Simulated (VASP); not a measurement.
# H6C3O in VASP: notebook

H6C3O is run at these levels: r2SCAN; tasks: single point.

Program: VASP 6.6.1. These are calculated values, not measurements. Logs are shortened: lines on timing, memory, paths and dates and some standing lists are left out, and cuts for length are marked.

### 1 The cell of the first run

The cell holds a disordered packing, 40 atoms: a = 7.597 Å, b = 7.597 Å, c = 7.597 Å, α = 90.00°, β = 90.00°, γ = 90.00°.

### 2 Single point, r2SCAN

POSCAR

```
H6C3O
1.0
    7.5966740000      0.0000000000      0.0000000000
    0.0000000000      7.5966740000      0.0000000000
    0.0000000000      0.0000000000      7.5966740000
C O H
12 4 24
Direct
    0.0390302388      0.3877223111      0.6149006789
    1.0381648600      0.8007320046      0.8544792102
    0.5001794206      0.3059891737      0.4952035588
    0.2989861089      0.7898324977      0.3290650619
    0.7911883543      0.6846417261      0.2863358359
    0.8274410617      0.8385643507      0.2835188136
    0.4906884250      0.9386212966      0.9258130598
    0.5468972342      0.9197314509      0.7777350983
    0.4753659299      0.4813948841      0.9548784113
    0.3912896618      0.3476389799      0.9373312584
    0.9767037522      0.2725534885      1.1392485712
    0.8586257617      0.2470291604      1.0474715645
    0.0320140103      0.2137382755      0.5374588932
    1.0446808695      0.8794111739      0.6873797665
    0.3943699572      0.2949448667      0.3333959046
    0.2281393147      0.9399771532      0.2490300360
   -0.0834575763      0.4599117982      0.5550981917
    0.0715839590      0.1223693422      0.6318817946
    0.0323562654      0.3763489127      0.7571208137
    0.1476830518      0.4665726080      0.5669323180
    1.1635223520      0.7455367968      0.8774629529
    0.9228775646      0.8696832324      0.6360810007
    1.0072434331      0.8826889241      0.9626976227
    0.9530618268      0.6912498812      0.8596788542
    0.4128912206      0.2798593174      0.6055939744
    0.4647955145      0.3387271851      0.2436197736
    0.5990253103      0.2035101151      0.4970201433
    0.5582443053      0.4371913287      0.5081829232
    0.2681305003      0.6738738558      0.2372617280
    0.2439225377      1.0411135189      0.3358969991
    0.4370860195      0.8054051023      0.3580514315
    0.2332994676      0.7512366596      0.4568973211
    0.8378271860      0.9794286289      0.2767132037
    0.7764187327      0.5584285965      0.2772397499
    0.5974983262      0.8824388147      0.6516009506
    0.4351772894      0.9609468565      1.0553960852
    0.3179417729      0.2364850723      0.9316050682
    0.5522943330      0.5983802912      0.9775198988
    0.7485907649      0.2150019864      0.9523246621
    1.0845272550      0.3036065520      1.2345402738
```

INCAR.step1

```
SYSTEM = H6C3O
ALGO = Normal ; EDIFF = 1E-5
ENCUT = 580 ; GGA = PE
GGA_COMPAT = .FALSE. ; ISMEAR = -1
LASPH = .TRUE. ; LCHARG = .FALSE.
LREAL = Auto ; LWAVE = .TRUE.
NBANDS = 74 ; NELM = 120
PREC = Accurate ; SIGMA = 0.02
```

INCAR.step2

```
SYSTEM = H6C3O
ALGO = Normal ; EDIFF = 1E-6
ENCUT = 580 ; GGA_COMPAT = .FALSE.
ISIF = 2 ; ISMEAR = -1
ISTART = 1 ; LASPH = .TRUE.
LCHARG = .TRUE. ; LELF = .TRUE.
LMIXTAU = .TRUE. ; LREAL = Auto
LVHAR = .TRUE. ; LWAVE = .FALSE.
METAGGA = R2SCAN ; NBANDS = 74
NELM = 120 ; PREC = Accurate
SIGMA = 0.02
```

KPOINTS

```
k-points
0
G
  1 1 1
  0 0 0
```

Potentials or basis: VASP PAW PBE potentials, release 64 (C, O, H).

Command:

```bash
$ cat potpaw_PBE.64/C/POTCAR potpaw_PBE.64/O/POTCAR potpaw_PBE.64/H/POTCAR > POTCAR
$ cp INCAR.step1 INCAR
$ mpirun -np 1 vasp_gam > vasp.out
$ cp INCAR.step2 INCAR
$ mpirun -np 1 vasp_gam > vasp.out
```

OUTCAR:

```text
SYSTEM = H6C3O
   EDIFF = 1E-6
   ENCUT = 580
   ISIF = 2
   ISMEAR = -1
   ISTART = 1
   LASPH = .TRUE.
   LREAL = Auto
   METAGGA = R2SCAN
   NELM = 120
   PREC = Accurate

 ion  position               nearest neighbor table
   1  0.039  0.388  0.615-  20 1.08  19 1.09  17 1.17  13 1.45
   2  0.038  0.801  0.854-  24 1.05  21 1.06  23 1.06  14 1.40
   3  0.500  0.306  0.495-  27 1.08  25 1.09  28 1.09  15 1.47
   4  0.299  0.790  0.329-  31 1.08  32 1.13  29 1.15  16 1.40
   5  0.791  0.685  0.286-  34 0.97   6 1.20
   6  0.827  0.839  0.284-  33 1.07   5 1.20
   7  0.491  0.939  0.926-  36 1.08   8 1.21
   8  0.547  0.920  0.778-  35 1.07   7 1.21
   9  0.475  0.481  0.955-  38 1.08  10 1.21
  10  0.391  0.348  0.937-  37 1.01   9 1.21
  11  0.977  0.273  0.139-  40 1.12  12 1.15
  12  0.859  0.247  0.047-  39 1.13  11 1.15
  13  0.032  0.214  0.537-  18 1.04   1 1.45
  14  0.045  0.879  0.687-  22 1.01   2 1.40
  15  0.394  0.295  0.333-  26 0.93   3 1.47
  16  0.228  0.940  0.249-  30 1.02   4 1.40
  17  0.917  0.460  0.555-   1 1.17
  18  0.072  0.122  0.632-  13 1.04
  19  0.032  0.376  0.757-   1 1.09
  20  0.148  0.467  0.567-   1 1.08
  21  0.164  0.746  0.877-   2 1.06
  22  0.923  0.870  0.636-  14 1.01
[... 16 lines left out ...]
  39  0.749  0.215  0.952-  12 1.13
  40  0.085  0.304  0.235-  11 1.12

  LATTYP: Found a simple cubic cell.
 ALAT       =     7.5966740000

  Lattice vectors:

 A1 = (   7.5966740000,   0.0000000000,   0.0000000000)
 A2 = (   0.0000000000,   7.5966740000,   0.0000000000)
 A3 = (   0.0000000000,   0.0000000000,   7.5966740000)

Analysis of symmetry for initial positions (statically):
=====================================================================
 Subroutine PRICEL returns:
 Original cell was already a primitive cell.

 Routine SETGRP: Setting up the symmetry group for a
 simple cubic supercell.

 Subroutine GETGRP returns: Found  1 space group operations
 (whereof  1 operations were pure point group operations)
 out of a pool of 48 trial point group operations.

The static configuration has the point symmetry C_1 .

Analysis of symmetry for dynamics (positions and initial velocities):
=====================================================================
 Subroutine PRICEL returns:
 Original cell was already a primitive cell.

 Routine SETGRP: Setting up the symmetry group for a
 simple cubic supercell.

 Subroutine GETGRP returns: Found  1 space group operations
 (whereof  1 operations were pure point group operations)
 out of a pool of 48 trial point group operations.

The dynamic configuration has the point symmetry C_1 .

 Subroutine INISYM returns: Found  1 space group operations
 (whereof  1 operations are pure point group operations),
 and found     1 'primitive' translations

----------------------------------------------------------------------------------------

                                     Primitive cell

  volume of cell :     438.3999

  direct lattice vectors                    reciprocal lattice vectors
     7.596674000  0.000000000  0.000000000     0.131636556  0.000000000  0.000000000
     0.000000000  7.596674000  0.000000000     0.000000000  0.131636556  0.000000000
     0.000000000  0.000000000  7.596674000     0.000000000  0.000000000  0.131636556

  length of vectors
     7.596674000  7.596674000  7.596674000     0.131636556  0.131636556  0.131636556

  position of ions in fractional coordinates (direct lattice)
     0.039030239  0.387722311  0.614900679
     0.038164860  0.800732005  0.854479210
     0.500179421  0.305989174  0.495203559
     0.298986109  0.789832498  0.329065062
     0.791188354  0.684641726  0.286335836
     0.827441062  0.838564351  0.283518814
[... 32 lines left out ...]
     0.748590765  0.215001986  0.952324662
     0.084527255  0.303606552  0.234540274

  ion indices of the primitive-cell ions
   primitive index   ion index
                 1           1
                 2           2
                 3           3
                 4           4
                 5           5
                 6           6
[... 32 lines left out ...]
                39          39
                40          40

----------------------------------------------------------------------------------------

 KPOINTS: k-points

Automatic generation of k-mesh.
 Grid dimensions read from file:
 generate k-points for:    1    1    1

 Generating k-lattice:

  Cartesian coordinates                     Fractional coordinates (reciprocal lattice)
     0.131636556  0.000000000  0.000000000     1.000000000  0.000000000  0.000000000
     0.000000000  0.131636556  0.000000000     0.000000000  1.000000000  0.000000000
     0.000000000  0.000000000  0.131636556     0.000000000  0.000000000  1.000000000

  Length of vectors
     0.131636556  0.131636556  0.131636556

  Shift w.r.t. Gamma in fractional coordinates (k-lattice)
     0.000000000  0.000000000  0.000000000

 Subroutine IBZKPT returns following result:
 ===========================================

 Found      1 irreducible k-points:

 Following reciprocal coordinates:
            Coordinates               Weight
  0.000000  0.000000  0.000000      1.000000
   k-points           NKPTS =      1   k-points in BZ     NKDIM =      1   number of bands    NBANDS=     74
   number of dos      NEDOS =    301   number of ions     NIONS =     40
   total plane-waves  NPLWV = 216000
   dimension x,y,z NGX =    60 NGY =   60 NGZ =   60
   dimension x,y,z NGXF=   120 NGYF=  120 NGZF=  120
   ions per type =              12   4  24
   NGX,Y,Z   is equivalent  to a cutoff of  13.13, 13.13, 13.13 a.u.
   NGXF,Y,Z  is equivalent  to a cutoff of  26.26, 26.26, 26.26 a.u.
 SYSTEM =  H6C3O
   PREC   = accura    normal or accurate (medium, high low for compatibility)
   ISTART =      1    job   : 0-new  1-cont  2-samecut
   ICHARG =      0    charge: 1-file 2-atom 10-const
   ISPIN  =      1    spin polarized calculation?
   LNONCOLLINEAR =      F non collinear calculations
   LSORBIT =      F    spin-orbit coupling
   LASPH  =      T    aspherical Exc in radial PAW
   ENCUT  =  580.0 eV  42.63 Ry    6.53 a.u.  14.92 14.92 14.92*2*pi/ulx,y,z
   NELM   =    120;   NELMIN=  2; NELMDL=  0     # of ELM steps
   EDIFF  = 0.1E-05   stopping-criterion for ELM
   LREAL  =      T    real-space projection
   EDIFFG = 0.1E-04   stopping-criterion for IOM
   NSW    =      0    number of steps for IOM
[... 5 lines left out ...]
   TEBEG  =    0.0;   TEEND  =   0.0 temperature during run
   PSTRESS=    0.0 pullay stress
   NELECT =      96.0000    total number of electrons
   NUPDOWN=      -1.0000    fix difference up-down
   EMIN   =  10.00;   EMAX   =-10.00  energy-range for DOS
   EFERMI =   0.00;   METHOD = LEGACY
   ISMEAR =    -1;   SIGMA  =   0.02  broadening in eV -4-tet -1-fermi 0-gaus
   EFERMI_NEDOS =   21; number of points for ismear=-14 and -15
   IALGO  =     38    algorithm
   IMIX   =      4    mixing-type and parameters
     AMIX     =   0.40;   BMIX     =  1.00
     AMIX_MAG =   1.60;   BMIX_MAG =  1.00
  volume/ion in A,a.u.               =      10.96        73.96
  Fermi-wavevector in a.u.,A,eV,Ry     =   0.986753  1.864693 13.247739  0.973681
  Thomas-Fermi vector in A             =   2.118157
   LORBIT       =      0    0 simple, 1 ext, 2 COOP (PROOUT), +10 PAW based schemes
   METAGGA = R2SCAN    functional components
   LHFCALC =     F    Hartree Fock is set to
   AEXX    =    0.0000 exact exchange contribution
   IVDW    =     0    specifies the selected vdW correction
   LEPSILON=     F    determine dielectric tensor
   LRPA    =     F    only Hartree local field effects (RPA)
 non-spin polarized calculation
  energy-cutoff  :      580.00
  volume of cell :      438.40
 maximum number of plane-waves:      6975
 NGX is ok and might be reduce to    60

 number of electron      95.9999995 magnetization

 Free energy of the ion-electron system (eV)
  ---------------------------------------------------
  ext. energy  EPLUGINS =         0.00000000
  ---------------------------------------------------
  free energy    TOTEN  =      -226.29045604 eV

  energy without entropy =     -226.29045604  energy(sigma->0) =     -226.29045604

 E-fermi :  -2.2899     XC(G=0):  -7.3142

 val. band max:       -2.8309205972   @ k =   0.0000   0.0000   0.0000
 cond. band min:       2.3281080554   @ k =   0.0000   0.0000   0.0000
 fundamental gap:      5.1590286527
 Fermi energy:        -2.2899062355

 k-point     1 :       0.0000    0.0000    0.0000
  band No.  band energies     occupation
      1     -23.7549      2.00000
      2     -23.5395      2.00000
      3     -23.2008      2.00000
      4     -22.6436      2.00000
      5     -16.7175      2.00000
      6     -16.5279      2.00000
[... 52 lines left out ...]
     59       4.5782      0.00000
     60       4.6989      0.00000
 [bands above 60 left out]

------------------------ aborting loop because EDIFF is reached ----------------------------------------

  FORCE on cell =-STRESS in cart. coord.  units (eV):
  Direction    XX          YY          ZZ          XY          YZ          ZX
  --------------------------------------------------------------------------------------
  -------------------------------------------------------------------------------------
  Total        2.6580498      4.0557261     -2.7873600      0.9381806     -0.8341480     -1.4502684
  in kB        9.7141147     14.8220655    -10.1866922      3.4286768     -3.0484789     -5.3001540
  external PRESSURE =       4.7831627 kB  Pullay stress =       0.0000000 kB

 VOLUME and BASIS-vectors are now :
 -----------------------------------------------------------------------------
  energy-cutoff  :      580.00
  volume of cell :      438.40
      direct lattice vectors                 reciprocal lattice vectors
     7.596674000  0.000000000  0.000000000     0.131636556  0.000000000  0.000000000
     0.000000000  7.596674000  0.000000000     0.000000000  0.131636556  0.000000000
     0.000000000  0.000000000  7.596674000     0.000000000  0.000000000  0.131636556

 POSITION                                       TOTAL-FORCE (eV/Angst)
 -----------------------------------------------------------------------------------
      0.29650      2.94540      4.67120        -2.335617      0.072829     -1.636809
      0.28993      6.08290      6.49120         0.532820     -0.623135      0.219349
      3.79970      2.32450      3.76190        -0.935381     -0.079609     -0.667362
      2.27130      6.00010      2.49980        -1.315734     -2.321135      0.304910
      6.01040      5.20100      2.17520         0.782184      4.789792      0.224535
      6.28580      6.37030      2.15380        -0.427356      0.535397      0.034948
[... 32 lines left out ...]
      5.68680      1.63330      7.23450         1.544670      0.474673      1.431351
      0.64213      2.30640      1.78173        -1.175589     -0.490219     -1.116186
 -----------------------------------------------------------------------------------
    total drift:                               -0.001214     -0.001814      0.004215

  FREE ENERGIE OF THE ION-ELECTRON SYSTEM (eV)
  ---------------------------------------------------
  free  energy   TOTEN  =      -226.2904560418 eV

  energy  without entropy=     -226.2904560418  energy(sigma->0) =     -226.29045604
```

It took 7.3 min on 1 thread of Intel Xeon 8481C, shared host; peak memory 0.53 GiB.

Results:

- Free energy: -226.2905 eV
- Pressure: 0.5 GPa
- Largest force: 8.528 eV/Å
- Band gap on the k mesh: 5.16 eV

Forces in eV/Å, atoms in the order of the input:
```
C   -2.336  0.073 -1.637
C    0.533 -0.623  0.219
C   -0.935 -0.080 -0.667
C   -1.316 -2.321  0.305
C    0.782  4.790  0.225
C   -0.427  0.535  0.035
C    0.294  0.060 -0.543
C   -0.167 -0.254  0.737
C   -0.017 -0.264  0.167
C    1.517  2.562  0.297
C    6.058  1.692  5.060
C   -6.422 -1.669 -5.357
O    1.163 -1.224  2.007
O   -2.107  0.518 -1.405
O   -0.671 -0.648  2.702
O    0.048  2.124  1.378
H    1.342 -0.752  1.234
H   -0.841  1.408 -1.866
H   -0.030  0.422  0.141
H    0.647 -0.105  0.128
H    1.364 -0.335  0.300
H    1.775  0.288  0.424
H   -0.336  1.206  0.658
H   -1.160 -1.028 -0.177
H   -0.154  0.195 -0.070
H    1.112  0.760 -1.930
H    0.532 -0.096 -0.142
H    0.007 -0.096  0.074
H    0.772  1.124  0.798
H   -0.336 -1.224 -1.490
H    0.670 -0.207 -0.225
H    0.253  0.560 -0.801
H    0.285 -0.240  0.057
H   -0.593 -5.031 -0.257
H   -0.132  0.212  0.081
H    0.025 -0.082 -0.354
H   -1.310 -1.977 -0.201
H   -0.260 -0.257 -0.218
H    1.545  0.475  1.431
H   -1.176 -0.490 -1.116
```

Levels at points of the mesh, in eV from the valence-band top:
```
           k point  band 44  band 45  band 46  band 47  band 48  band 49  band 50  band 51  band 52  band 53
(0.00, 0.00, 0.00)    -1.10    -0.74    -0.62    -0.29     0.00     5.16     5.42     5.64     5.77     5.84
```

Caveat: the k points lie up to 0.83 Å⁻¹ apart; the PAW data sets were made with another functional, which shifts forces and pressure a little.

### 3 Single point, r2SCAN

POSCAR

```
H6C3O
1.0
    7.5966740000      0.0000000000      0.0000000000
    0.0000000000      7.5966740000      0.0000000000
    0.0000000000      0.0000000000      7.5966740000
C O H
12 4 24
Direct
    0.0391882026      0.3927903185      0.6151902793
    1.0410477006      0.8053919386      0.8578885970
    0.4982838542      0.3019874224      0.4969674887
    0.2982884352      0.7882923500      0.3277881873
    0.7835007794      0.6897623881      0.2862700176
    0.8349048544      0.8371031849      0.2778847690
    0.4915045716      0.9333689981      0.9247073127
    0.5431324287      0.9296568472      0.7726802545
    0.4758529851      0.4799732093      0.9530091722
    0.3937381017      0.3461646505      0.9363703115
    0.9752030955      0.2680515183      1.1435662502
    0.8515305514      0.2475425430      1.0369932947
    0.0323299381      0.2123692553      0.5421056636
    1.0386914063      0.8780421537      0.6893411511
    0.3888543855      0.2946289389      0.3328956857
    0.2271520405      0.9412671914      0.2554144090
   -0.0764676752      0.4495783286      0.5487006550
    0.0723474510      0.1333083399      0.6287883355
    0.0341333589      0.3755327660      0.7576078689
    0.1437471188      0.4815265207      0.5550850280
    1.1733161118      0.7472612356      0.8703677425
    0.9283668089      0.8469890902      0.6393060963
    1.0112451844      0.8841764172      0.9786914642
    0.9602228554      0.6857869641      0.8569408138
    0.4163532620      0.2671563898      0.6078449595
    0.4720618523      0.3470466154      0.2422244261
    0.5866514741      0.1905307507      0.4893457321
    0.5642600959      0.4246990196      0.5102627808
    0.2571256842      0.6740449834      0.2500568012
    0.2477926524      1.0344263819      0.3364498727
    0.4450368675      0.8048259014      0.3557477917
    0.2459234133      0.7543959370      0.4539749896
    0.8235314560      0.9756769871      0.2712239593
    0.7568970315      0.5414474808      0.2671168988
    0.6038300446      0.8759096415      0.6572086679
    0.4421540269      0.9635664239      1.0573574699
    0.3101620525      0.2269677493      0.9415831191
    0.5549402278      0.5907585346      0.9892750433
    0.7630444587      0.2146334040      0.9445581053
    1.0566203051      0.3037118613      1.2449527254
```

INCAR.step1

```
SYSTEM = H6C3O
PREC = Accurate ; ENCUT = 580
ISMEAR = -1 ; SIGMA = 0.02
LREAL = Auto ; LASPH = .True.
NELM = 120 ; NBANDS = 74
GGA = PE ; ALGO = Normal
EDIFF = 1E-5 ; LWAVE = .True.
LCHARG = .False. ; GGA_COMPAT = .False.
```

INCAR.step2

```
SYSTEM = H6C3O
PREC = Accurate ; ENCUT = 580
EDIFF = 1E-6 ; ISMEAR = -1
SIGMA = 0.02 ; LREAL = Auto
LASPH = .True. ; NELM = 120
ALGO = Normal ; ISIF = 2
LWAVE = .False. ; LCHARG = .False.
METAGGA = R2SCAN ; LMIXTAU = .True.
NBANDS = 74 ; ISTART = 1
GGA_COMPAT = .False.
```

KPOINTS

```
Automatic mesh
0
Gamma
  1 1 1
  0 0 0
```

Potentials or basis: VASP PAW PBE potentials, release 64 (C, O, H).

Command:

```bash
$ cat potpaw_PBE.64/C/POTCAR potpaw_PBE.64/O/POTCAR potpaw_PBE.64/H/POTCAR > POTCAR
$ cp INCAR.step1 INCAR
$ mpirun -np 1 vasp_gam > vasp.out
$ cp INCAR.step2 INCAR
$ mpirun -np 1 vasp_gam > vasp.out
```

It took 5.4 min on 1 thread of Intel Xeon 8481C, shared host; peak memory 0.53 GiB.

The run converged. Its results:

```yaml
Free_energy: -225.7530 eV
Pressure: -0.5 GPa
Largest_force: 7.122 eV/Å
Band_gap_on_the_k_mesh: 4.92 eV
```

Forces in eV/Å, atoms in the order of the input:
```
C   -0.399 -0.709 -2.149
C    0.976 -2.210  1.425
C   -1.326 -1.815 -1.356
C    1.345 -0.660  0.599
C   -0.830 -5.059 -0.482
C   -0.369  2.019  0.075
C    0.214  0.691 -0.398
C   -0.027 -0.876  1.341
C    0.466  0.275  0.496
C   -1.238 -1.389  0.266
C   -4.718 -0.600 -3.978
C    5.296  1.025  4.651
O    0.243  1.960 -0.802
O    0.061  1.247 -0.444
O    2.160  1.329  0.158
O   -0.392 -0.168 -0.782
H   -0.292  0.242  1.068
H    0.397 -1.204  0.908
H    0.010  0.903 -0.087
H   -0.048 -1.235  1.012
H   -0.042  0.406  0.459
H   -0.552  0.138 -0.662
H    0.029  0.144 -1.121
H   -0.371  0.203  0.352
H   -0.502  0.544  0.147
H   -1.601 -0.885  0.875
H    0.830  0.051 -0.079
H    0.313  0.815  0.215
H    0.715  0.206 -0.496
H    0.006  1.003  0.443
H   -0.990 -0.582 -0.836
H   -0.615  0.252  1.018
H    0.692  0.507  0.026
H    0.586  2.551  0.486
H   -0.250  0.430 -0.144
H    0.105 -0.335 -0.856
H    0.833  1.172 -0.293
H   -0.125  0.064 -0.407
H   -2.041 -0.707 -2.058
H    1.449  0.256  1.412
```

Stress tensor (GPa, compression positive):
```
-0.81 -1.15  0.21
-1.15  0.03 -0.52
 0.21 -0.52 -0.73
```

Levels at points of the mesh, in eV from the valence-band top:
```
           k point  band 45  band 46  band 47  band 48  band 49  band 50  band 51  band 52
(0.00, 0.00, 0.00)    -0.58    -0.48    -0.34     0.00     4.92     5.22     5.37     5.66
```

Caveat: the k points lie up to 0.83 Å⁻¹ apart; the PAW data sets were made with another functional, which shifts forces and pressure a little.
